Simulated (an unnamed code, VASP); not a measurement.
# One calculation of SiC, two programs

```
Si C
1.0
     3.07577   -0.00769   -0.00769
    -1.54454    2.66754   -0.00281
    -0.01262   -0.01262    5.04754
Si C
2 2
Direct
  0.33381 0.66696 0.00459
  0.66699 0.33363 0.50459
  0.33369 0.66638 0.38041
  0.66550 0.33303 0.88041
```

Change from the starting cell: equal xy, yz and zx engineering shears of -0.5 %, PAW files.

Alike in both runs: functional PBEsol; k mesh 8 × 8 × 6; no spin polarisation.

The unnamed code relaxed the structure, and its values are those at the end. VASP's run is a single point on that final structure, the one shown.

|  | VASP | unnamed code |
| --- | --- | --- |
| version | VASP 6.6.1 | unnamed code |
| potentials or method | VASP PAW PBE potentials, release 64 (Si, C) | PAW with the unnamed code's default frozen-core files, scalar-relativistic |
| plane-wave cutoff (eV) | 600 | 420 |
| occupations | gaussian, width 0.01 eV | fixed |
| valence electrons in the cell | 16 | 16 |

|  | VASP | unnamed code | unnamed code less VASP |
| --- | --- | --- | --- |
| gap on the k mesh at the Fermi level (eV) | 2.34 | 2.35 | +0.010 |
| pressure (GPa) | 0.3 | 0.0 | -0.22 |

VASP's potentials were made for PBE, not for PBEsol.

Cost of the runs:

|  | unnamed code | VASP |
| --- | --- | --- |
| wall time | 18 s | not given |
| run on | 2 threads | 1 core |
| processor | Arm Neoverse V1 | Intel Xeon 8259CL |
| launch command | `dft run input.yaml --threads 2 --pin off --max-ram 6144MiB --backend cpu --events-out ev --progress --plain --runs-dir out` | `mpirun -np 1 vasp_std > vasp.out` |

Each time is that of a single run on a shared host, so it is rough. The unnamed code's time covers its whole relaxation, of 4 steps. The unnamed code was a development build. These times show the scale of the cost.
